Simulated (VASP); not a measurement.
Set up this calculation in VASP 6.6.1, as the native input.

```
Task                   : single point
Functional             : LDA
Potentials or basis    : VASP PAW LDA potentials, release 64 (C, Ga_d)
Cutoff                 : 520 eV
k mesh                 : 2 × 2 × 1
Occupations            : fermi-dirac, width 0.05 eV
Spin                   : collinear spin, zero start
Starting moments       : [0.0, 0.0, 0.0, 0.0, 0.0, 0.0, 0.0, 0.0, 0.0, 0.0, 0.0, 0.0, 0.0, 0.0, 0.0, 0.0, 0.0, 0.0, 0.0] μB
Dipole correction      : no
Further INCAR settings : LREAL = Auto; ALGO = Normal; EDIFF = 1e-06; NBANDS = 62
```

The structure of GaC18 lies in POSCAR:

```
GaC18
1.0
    7.3980000000      0.0000000000      0.0000000000
   -3.6990000000      6.4068560000      0.0000000000
    0.0000000000      0.0000000000     12.0000000000
C Ga
18 1
Direct
    0.0040691748      0.0018498933      0.0821448333
    0.2262905077      0.1129930187      0.0822929167
    0.0034076676      0.3337555893      0.0804368333
    0.2271061237      0.4459202767      0.0821809167
    0.0036212177      0.6694068042      0.0822440000
    0.2269463048      0.7808436775      0.0833495833
    0.3377381200      0.0026406087      0.0829274167
    0.5595133844      0.1129210646      0.0820037500
    0.3378620961      0.3347309507      0.0823992500
    0.5595509159      0.4463683904      0.0821543333
    0.3385421663      0.6692608668      0.0833305000
    0.5603452990      0.7800390706      0.0829218333
    0.6706185505      0.0018121213      0.0820007500
    0.8922713538      0.1116830158      0.0813785833
    0.6693916987      0.3345765848      0.0814088333
    0.8914565115      0.4457289191      0.0804876667
    0.6706942361      0.6685909594      0.0823052500
    0.8924379658      0.7801551962      0.0824321667
    1.0764352595      0.5176685725      0.2565997500
```

These files were run (other wordings do the same):

INCAR

```
PREC = Accurate
ENCUT = 520
EDIFF = 1E-6
ISMEAR = -1
SIGMA = 0.05
LREAL = Auto
LASPH = T
NELM = 150
ALGO = Normal
ISIF = 2
LWAVE = F
LCHARG = F
ISPIN = 2
MAGMOM = 0 0 0 0 0 0 0 0 0 0 0 0 0 0 0 0 0 0 0
LORBIT = 11
NBANDS = 62
```

KPOINTS

```
Automatic mesh
0
Gamma
  2 2 1
```

Potentials or basis: VASP PAW LDA potentials, release 64 (C, Ga_d).

Launch:

```console
$ cat potpaw_LDA.64/C/POTCAR potpaw_LDA.64/Ga_d/POTCAR > POTCAR
$ mpirun -np 1 vasp_std > vasp.out
```

Results of the run:

| Quantity | Value |
| --- | --- |
| Largest force | 0.178 eV/Å |
| Net moment | 0.00 μB per cell |
| Valence electrons inside the program's atomic spheres | C 2.65, 2.64, 2.66 (each value once); Ga 11.45 |

Caveat: the k points lie up to 0.49 Å⁻¹ apart; there is no dipole correction, which matters where the two faces differ; no moment was typed at the start, so none could form.

Wall time 7 min on 1 thread of Intel(R) Xeon(R) Platinum 8488C (Sapphire Rapids), on a shared host, peak memory 0.58 GiB.
